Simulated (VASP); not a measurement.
# Zr2TiB2 (P4/mmm) in VASP: single point with PBE

Aim: the single point of Zr2TiB2 with PBE.

Program: VASP 6.6.1. These are calculated values, not measurements. Logs are shortened: lines on timing, memory, paths and dates and some standing lists are left out, and cuts for length are marked.

### 1 The cell of the first run

The structure is tetragonal, space group P4/mmm (No. 123). Conventional cell: a = 3.032 Å, b = 3.032 Å, c = 8.454 Å, α = 90.00°, β = 90.00°, γ = 90.00°. Within 3.2 Å of Zr (site symmetry 4mm) lie 4 B at 2.44 Å and 4 Zr at 3.03 Å and 4 Ti at 3.15 Å. Ti (site symmetry 4/mmm) has 4 Ti at 3.03 Å and 8 Zr at 3.15 Å within 4.0 Å. B (site symmetry mmm) has 4 B at 2.14 Å and 4 Zr at 2.44 Å within 2.8 Å.

The cell was generated, and may not be a known phase.

### 2 Single point, PBE

INCAR

```
PREC     = Accurate       # precision mode
ENCUT    = 640            # plane-wave cutoff, eV
EDIFF    = 1E-6           # SCF threshold, eV
ISMEAR   = 0              # smearing method
SIGMA    = 0.1            # smearing width, eV
LREAL    = False          # projectors in reciprocal space
LASPH    = True           # aspherical terms in the spheres
NELM     = 300            # most SCF steps
ALGO     = All            # electronic algorithm
ISIF     = 2              # what is computed and relaxed
LWAVE    = False          # write WAVECAR
LCHARG   = False          # write CHGCAR
GGA      = PE             # functional
NBANDS   = 29             # bands
GGA_COMPAT= False        
ISEARCH  = 1            
KPAR     = 4
```

KPOINTS

```
regular mesh
0
Gamma
  6 6 4
```

POSCAR

```
Zr2TiB2
1.0
    3.0323519924      0.0000000000      0.0000000000
    0.0000000000      3.0323519924      0.0000000000
    0.0000000000      0.0000000000      8.4540104541
Zr Ti B
2 1 2
Direct
    0.5000000000      0.5000000000      0.7263607156
    0.5000000000      0.5000000000      0.2736392844
    0.0000000000      0.0000000000      0.0000000000
    0.5000000000      0.0000000000      0.5000000000
    0.0000000000      0.5000000000      0.5000000000
```

Potentials or basis: VASP PAW PBE potentials, release 64 (Zr_sv, Ti_sv, B).

Run with:

```sh
> cat potpaw_PBE.64/Zr_sv/POTCAR potpaw_PBE.64/Ti_sv/POTCAR potpaw_PBE.64/B/POTCAR > POTCAR
> mpirun -np 4 vasp_std > vasp.out
```

OUTCAR:

```text
PREC = Accurate
   ENCUT = 640
   EDIFF = 1E-6
   ISMEAR = 0
   LREAL = False
   LASPH = True
   NELM = 300
   ISIF = 2
   GGA = PE

 ion  position               nearest neighbor table
   1  0.500  0.500  0.726-   4 2.44   5 2.44   4 2.44   5 2.44   3 3.15   3 3.15   3 3.15   3 3.15
                             2 3.83
   2  0.500  0.500  0.274-   4 2.44   5 2.44   4 2.44   5 2.44   3 3.15   3 3.15   3 3.15   3 3.15
                             1 3.83
   3  0.000  0.000  0.000-   1 3.15   2 3.15   1 3.15   2 3.15   1 3.15   2 3.15   1 3.15   2 3.15

   4  0.500  0.000  0.500-   5 2.14   5 2.14   5 2.14   5 2.14   2 2.44   2 2.44   1 2.44   1 2.44

   5  0.000  0.500  0.500-   4 2.14   4 2.14   4 2.14   4 2.14   1 2.44   2 2.44   1 2.44   2 2.44

  LATTYP: Found a simple tetragonal cell.
 ALAT       =     3.0323519924
 C/A-ratio  =     2.7879383644

  Lattice vectors:

 A1 = (   3.0323519924,   0.0000000000,   0.0000000000)
 A2 = (   0.0000000000,   3.0323519924,   0.0000000000)
 A3 = (   0.0000000000,   0.0000000000,   8.4540104541)

Analysis of symmetry for initial positions (statically):
=====================================================================
 Subroutine PRICEL returns:
 Original cell was already a primitive cell.

 Routine SETGRP: Setting up the symmetry group for a
 simple tetragonal supercell.

 Subroutine GETGRP returns: Found 16 space group operations
 (whereof 16 operations were pure point group operations)
 out of a pool of 16 trial point group operations.

The static configuration has the point symmetry D_4h.

Analysis of symmetry for dynamics (positions and initial velocities):
=====================================================================
 Subroutine PRICEL returns:
 Original cell was already a primitive cell.

 Routine SETGRP: Setting up the symmetry group for a
 simple tetragonal supercell.

 Subroutine GETGRP returns: Found 16 space group operations
 (whereof 16 operations were pure point group operations)
 out of a pool of 16 trial point group operations.

The dynamic configuration has the point symmetry D_4h.

 Subroutine INISYM returns: Found 16 space group operations
 (whereof 16 operations are pure point group operations),
 and found     1 'primitive' translations

----------------------------------------------------------------------------------------

                                     Primitive cell

  volume of cell :      77.7360

  direct lattice vectors                    reciprocal lattice vectors
     3.032351992  0.000000000  0.000000000     0.329777019  0.000000000  0.000000000
     0.000000000  3.032351992  0.000000000     0.000000000  0.329777019  0.000000000
     0.000000000  0.000000000  8.454010454     0.000000000  0.000000000  0.118287055

  length of vectors
     3.032351992  3.032351992  8.454010454     0.329777019  0.329777019  0.118287055

  position of ions in fractional coordinates (direct lattice)
     0.500000000  0.500000000  0.726360716
     0.500000000  0.500000000  0.273639284
     0.000000000  0.000000000  0.000000000
     0.500000000  0.000000000  0.500000000
     0.000000000  0.500000000  0.500000000

  ion indices of the primitive-cell ions
   primitive index   ion index
                 1           1
                 2           2
                 3           3
                 4           4
                 5           5

----------------------------------------------------------------------------------------

 KPOINTS: regular mesh

Automatic generation of k-mesh.
 Grid dimensions read from file:
 generate k-points for:    6    6    4

 Generating k-lattice:

  Cartesian coordinates                     Fractional coordinates (reciprocal lattice)
     0.054962836  0.000000000  0.000000000     0.166666667  0.000000000  0.000000000
     0.000000000  0.054962836  0.000000000     0.000000000  0.166666667  0.000000000
     0.000000000  0.000000000  0.029571764     0.000000000  0.000000000  0.250000000

  Length of vectors
     0.054962836  0.054962836  0.029571764

  Shift w.r.t. Gamma in fractional coordinates (k-lattice)
     0.000000000  0.000000000  0.000000000

 Subroutine IBZKPT returns following result:
 ===========================================

 Found     30 irreducible k-points:

 Following reciprocal coordinates:
            Coordinates               Weight
  0.000000  0.000000  0.000000      1.000000
  0.166667  0.000000  0.000000      4.000000
  0.333333  0.000000  0.000000      4.000000
  0.500000  0.000000  0.000000      2.000000
  0.166667  0.166667  0.000000      4.000000
  0.333333  0.166667  0.000000      8.000000
[... 16 lines left out ...]
  0.333333  0.000000  0.500000      4.000000
  0.500000  0.000000  0.500000      2.000000
 [... further k-points ...]
   k-points           NKPTS =     30   k-points in BZ     NKDIM =     30   number of bands    NBANDS=     29
   number of dos      NEDOS =    301   number of ions     NIONS =      5
   total plane-waves  NPLWV =  54880
   dimension x,y,z NGX =    28 NGY =   28 NGZ =   70
   dimension x,y,z NGXF=    56 NGYF=   56 NGZF=  140
   ions per type =               2   1   2
   NGX,Y,Z   is equivalent  to a cutoff of  15.35, 15.35, 13.77 a.u.
   NGXF,Y,Z  is equivalent  to a cutoff of  30.70, 30.70, 27.53 a.u.
 SYSTEM =  unknown system
   PREC   = accura    normal or accurate (medium, high low for compatibility)
   ISTART =      0    job   : 0-new  1-cont  2-samecut
   ICHARG =      2    charge: 1-file 2-atom 10-const
   ISPIN  =      1    spin polarized calculation?
   LNONCOLLINEAR =      F non collinear calculations
   LSORBIT =      F    spin-orbit coupling
   LASPH  =      T    aspherical Exc in radial PAW
   ENCUT  =  640.0 eV  47.04 Ry    6.86 a.u.   6.25  6.25 17.44*2*pi/ulx,y,z
   NELM   =    300;   NELMIN=  2; NELMDL= -5     # of ELM steps
   EDIFF  = 0.1E-05   stopping-criterion for ELM
   LREAL  =      F    real-space projection
   EDIFFG = 0.1E-04   stopping-criterion for IOM
   NSW    =      0    number of steps for IOM
   IBRION =     -1    ionic relax: 0-MD 1-quasi-New 2-CG
   NFREE  =      0    steps in history (QN), initial steepest desc. (CG)
   ISIF   =      2    stress and relaxation
   ISYM   =      2    0-nonsym 1-usesym 2-fastsym
   POTIM  = 0.5000    time-step for ionic-motion
   TEBEG  =    0.0;   TEEND  =   0.0 temperature during run
   PSTRESS=    0.0 pullay stress
   NELECT =      42.0000    total number of electrons
   NUPDOWN=      -1.0000    fix difference up-down
   EMIN   =  10.00;   EMAX   =-10.00  energy-range for DOS
   EFERMI =   0.00;   METHOD = LEGACY
   ISMEAR =     0;   SIGMA  =   0.10  broadening in eV -4-tet -1-fermi 0-gaus
   EFERMI_NEDOS =   21; number of points for ismear=-14 and -15
   IALGO  =     58    algorithm
   IMIX   =      4    mixing-type and parameters
     AMIX     =   0.40;   BMIX     =  1.00
     AMIX_MAG =   1.60;   BMIX_MAG =  1.00
  volume/ion in A,a.u.               =      15.55       104.92
  Fermi-wavevector in a.u.,A,eV,Ry     =   1.333370  2.519703 24.189456  1.777875
  Thomas-Fermi vector in A             =   2.462233
   LORBIT       =      0    0 simple, 1 ext, 2 COOP (PROOUT), +10 PAW based schemes
   GGA     = PE    functional components
   LHFCALC =     F    Hartree Fock is set to
   AEXX    =    0.0000 exact exchange contribution
   IVDW    =     0    specifies the selected vdW correction
   LEPSILON=     F    determine dielectric tensor
   LRPA    =     F    only Hartree local field effects (RPA)
 non-spin polarized calculation
 Gauss-broadening in eV      SIGMA  =   0.10
  energy-cutoff  :      640.00
  volume of cell :       77.74
 maximum number of plane-waves:      2883
 NGX is ok and might be reduce to    28

 number of electron      42.0000003 magnetization

 Free energy of the ion-electron system (eV)
  ---------------------------------------------------
  ext. energy  EPLUGINS =         0.00000000
  ---------------------------------------------------
  free energy    TOTEN  =       -37.07714805 eV

  energy without entropy =      -37.04269330  energy(sigma->0) =      -37.05992068

 E-fermi :   8.0790     XC(G=0): -11.3735

 val. band max:        8.0661032613   @ k =   0.5000   0.0000   0.5000
 cond. band min:       8.0919893216   @ k =   0.3333   0.1667   0.2500
 fundamental gap:      0.0258860604
 Fermi energy:         8.0790470002

 k-point     1 :       0.0000    0.0000    0.0000
  band No.  band energies     occupation
      1     -48.7544      2.00000
      2     -40.0285      2.00000
      3     -40.0253      2.00000
      4     -24.9652      2.00000
      5     -24.8837      2.00000
      6     -24.8837      2.00000
[... 21 lines left out ...]
     28      12.2692      0.00000
     29      13.1350      0.00000

 k-point     2 :       0.1667    0.0000    0.0000
  band No.  band energies     occupation
      1     -48.7483      2.00000
      2     -40.0057      2.00000
      3     -40.0024      2.00000
      4     -24.9585      2.00000
      5     -24.9437      2.00000
      6     -24.8785      2.00000
[... 21 lines left out ...]
     28      12.2497      0.00000
     29      12.3892      0.00000

 k-point     3 :       0.3333    0.0000    0.0000
  band No.  band energies     occupation
      1     -48.7361      2.00000
      2     -39.9597      2.00000
      3     -39.9561      2.00000
      4     -25.0623      2.00000
      5     -24.9451      2.00000
      6     -24.8682      2.00000
[... 21 lines left out ...]
     28      11.6691      0.00000
     29      11.9240      0.00000

 k-point     4 :       0.5000    0.0000    0.0000
  band No.  band energies     occupation
      1     -48.7299      2.00000
      2     -39.9365      2.00000
      3     -39.9327      2.00000
      4     -25.1208      2.00000
      5     -24.9385      2.00000
      6     -24.8630      2.00000
[... 21 lines left out ...]
     28      11.7738      0.00000
     29      12.3906      0.00000

 k-point     5 :       0.1667    0.1667    0.0000
  band No.  band energies     occupation
      1     -48.7422      2.00000
      2     -39.9831      2.00000
      3     -39.9796      2.00000
      4     -24.9517      2.00000
      5     -24.9400      2.00000
      6     -24.9358      2.00000
[... 21 lines left out ...]
     28      11.3541      0.00000
     29      11.4197      0.00000
[... 510 lines left out ...]
     28      11.4737      0.00000
     29      12.7208      0.00000

 k-point    22 :       0.1667    0.0000    0.5000
  band No.  band energies     occupation
      1     -48.7483      2.00000
      2     -40.0059      2.00000
      3     -40.0021      2.00000
      4     -24.9585      2.00000
      5     -24.9437      2.00000
      6     -24.8785      2.00000
[... 21 lines left out ...]
     28      11.2631      0.00000
     29      12.9575      0.00000

 k-point    23 :       0.3333    0.0000    0.5000
  band No.  band energies     occupation
      1     -48.7361      2.00000
      2     -39.9596      2.00000
      3     -39.9562      2.00000
      4     -25.0623      2.00000
      5     -24.9452      2.00000
      6     -24.8682      2.00000
[... 21 lines left out ...]
     28      11.4509      0.00000
     29      11.7661      0.00000

 k-point    24 :       0.5000    0.0000    0.5000
  band No.  band energies     occupation
      1     -48.7300      2.00000
      2     -39.9363      2.00000
      3     -39.9330      2.00000
      4     -25.1208      2.00000
      5     -24.9385      2.00000
      6     -24.8630      2.00000
[... 21 lines left out ...]
     28      10.8743      0.00000
     29      13.1020      0.00000

 [... further k-points ...]
[... 5 lines left out ...]
  --------------------------------------------------------------------------------------
  -------------------------------------------------------------------------------------
  Total       -0.0252442     -0.0252442      0.2015894      0.0000000      0.0000000      0.0000000
  in kB       -0.5202948     -0.5202948      4.1548592      0.0000000      0.0000000      0.0000000
  external PRESSURE =       1.0380899 kB  Pullay stress =       0.0000000 kB

 VOLUME and BASIS-vectors are now :
 -----------------------------------------------------------------------------
  energy-cutoff  :      640.00
  volume of cell :       77.74
      direct lattice vectors                 reciprocal lattice vectors
     3.032351992  0.000000000  0.000000000     0.329777019  0.000000000  0.000000000
     0.000000000  3.032351992  0.000000000     0.000000000  0.329777019  0.000000000
     0.000000000  0.000000000  8.454010454     0.000000000  0.000000000  0.118287055

 POSITION                                       TOTAL-FORCE (eV/Angst)
 -----------------------------------------------------------------------------------
      1.51618      1.51618      6.14066        -0.000000      0.000000      0.010332
      1.51618      1.51618      2.31335         0.000000     -0.000000     -0.010332
      0.00000      0.00000      0.00000        -0.000000     -0.000000     -0.000000
      1.51618      0.00000      4.22701        -0.000000     -0.000000     -0.000000
      0.00000      1.51618      4.22701        -0.000000     -0.000000     -0.000000
 -----------------------------------------------------------------------------------
    total drift:                                0.000000      0.000000     -0.000000

  FREE ENERGIE OF THE ION-ELECTRON SYSTEM (eV)
  ---------------------------------------------------
  free  energy   TOTEN  =       -37.0771480545 eV

  energy  without entropy=      -37.0426889829  energy(sigma->0) =      -37.05991852
```

Wall time 57 s (4 MPI ranks of Intel Xeon 6975P-C (Granite Rapids), shared host); peak memory 0.34 GiB.

Results:

```
Free energy            : -37.0771 eV
Pressure               : 0.1 GPa
Largest force          : 0.010 eV/Å
Band gap on the k mesh : zero (bands 21 and 22 overlap by 0.80 eV)
```

Forces on the atoms (eV/Å):
```
Zr   0.000  0.000  0.010
Zr   0.000  0.000 -0.010
Ti   0.000  0.000  0.000
B    0.000  0.000  0.000
B    0.000  0.000  0.000
```

Stress tensor (GPa, compression positive):
```
-0.05  0.00  0.00
 0.00 -0.05  0.00
 0.00  0.00  0.42
```

Levels at points of the mesh, in eV from the Fermi level:
| k point | band 18 | band 19 | band 20 | band 21 | band 22 | band 23 | band 24 | band 25 |
| --- | --- | --- | --- | --- | --- | --- | --- | --- |
| (0.00, 0.00, 0.00) | -1.51 | -1.22 | -1.22 | -0.18 | 0.07 | 1.42 | 1.42 | 1.43 |
| (0.50, 0.00, 0.00) | -0.97 | -0.13 | 0.04 | 0.27 | 0.77 | 0.80 | 1.52 | 1.77 |
| (0.50, 0.50, 0.00) | -1.92 | -1.92 | -1.40 | -1.07 | 0.44 | 0.44 | 1.42 | 1.42 |
| (0.00, 0.00, 0.50) | -1.65 | -1.24 | -1.24 | -0.52 | -0.12 | 1.13 | 1.65 | 1.65 |
| (0.50, 0.00, 0.50) | -1.14 | -0.01 | 0.08 | 0.16 | 0.28 | 1.09 | 1.26 | 1.28 |
| (0.50, 0.50, 0.50) | -1.67 | -1.56 | -1.56 | -0.53 | -0.53 | -0.29 | 2.40 | 2.49 |

The gap in the log of VASP goes by the Fermi energy; the results here count the filled bands.